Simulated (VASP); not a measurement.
TiI3: single point with LDA+U

The system is TiI3.

```
Ti I
1.0
     7.14160    0.00000    0.00000
    -3.57080    6.18481    0.00000
     0.00000    0.00000    6.51020
Ti I
2 6
Direct
  0.00000 0.00000 0.00000
  0.00000 0.00000 0.50000
  0.31705 0.00000 0.25000
  0.31705 0.31705 0.75000
  0.00000 0.31705 0.25000
  0.68295 0.00000 0.75000
  0.68295 0.68295 0.25000
  0.00000 0.68295 0.75000
```

| Property | Result |
| --- | --- |
| Program | VASP 6.6.1 |
| Task | single point |
| Functional | LDA |
| Potentials or basis | VASP PAW LDA potentials, release 64 (Ti_sv, I) |
| Cutoff | 520 eV |
| k mesh | 3 × 3 × 3 |
| Occupations | gaussian, width 0.05 eV |
| Spin | collinear spin |
| Starting moments | [0.99, -0.99, 0.0, 0.0, 0.0, 0.0, 0.0, 0.0] μB |
| Hubbard terms | Ti d U = 4.0 eV |

- Pressure: -0.4 GPa
- Largest force: 0.048 eV/Å
- Band gap on the k mesh: 1.62 eV
- Net moment: 0.00 μB per cell
- Site moments: Ti +0.84, -0.84; I +0.00 μB
- Valence electrons inside the program's atomic spheres: Ti 10.03; I 4.33

Forces on the atoms (eV/Å):
```
Ti   0.000  0.000  0.000
Ti   0.000  0.000  0.000
I    0.048  0.000  0.000
I    0.024  0.041  0.000
I   -0.024  0.041  0.000
I   -0.048  0.000  0.000
I   -0.024 -0.041  0.000
I    0.024 -0.041  0.000
```

Stress tensor (GPa, compression positive):
```
-0.45  0.00  0.00
 0.00 -0.45  0.00
 0.00  0.00 -0.19
```

Levels at points of the mesh, in eV from the valence-band top:
Spin up:
| k point | band 30 | band 31 | band 32 | band 33 | band 34 | band 35 | band 36 | band 37 |
| --- | --- | --- | --- | --- | --- | --- | --- | --- |
| (0.00, 0.00, 0.00) | -0.85 | -0.31 | -0.31 | -0.20 | 1.89 | 1.89 | 2.24 | 2.24 |
Spin down:
```
           k point  band 30  band 31  band 32  band 33  band 34  band 35  band 36  band 37
(0.00, 0.00, 0.00)    -0.85    -0.31    -0.31    -0.20     1.89     1.89     2.24     2.24
```

Eigenvalues of the final occupation matrices:
```
    site  spin  trace               eigenvalues
site 1 d     1   1.30  0.05 0.05 0.20 0.20 0.79
site 1 d     2   0.47  0.04 0.04 0.05 0.16 0.16
site 2 d     1   0.47  0.04 0.04 0.05 0.16 0.16
site 2 d     2   1.30  0.05 0.05 0.20 0.20 0.79
```

Wall time 2.4 min on 1 thread of AMD EPYC 9R14 (Zen 4), with other jobs on the host, peak memory 0.34 GiB.

Caveat: spin-orbit coupling is left out, which moves the levels of the heavy elements. A k mesh can miss the band edges.
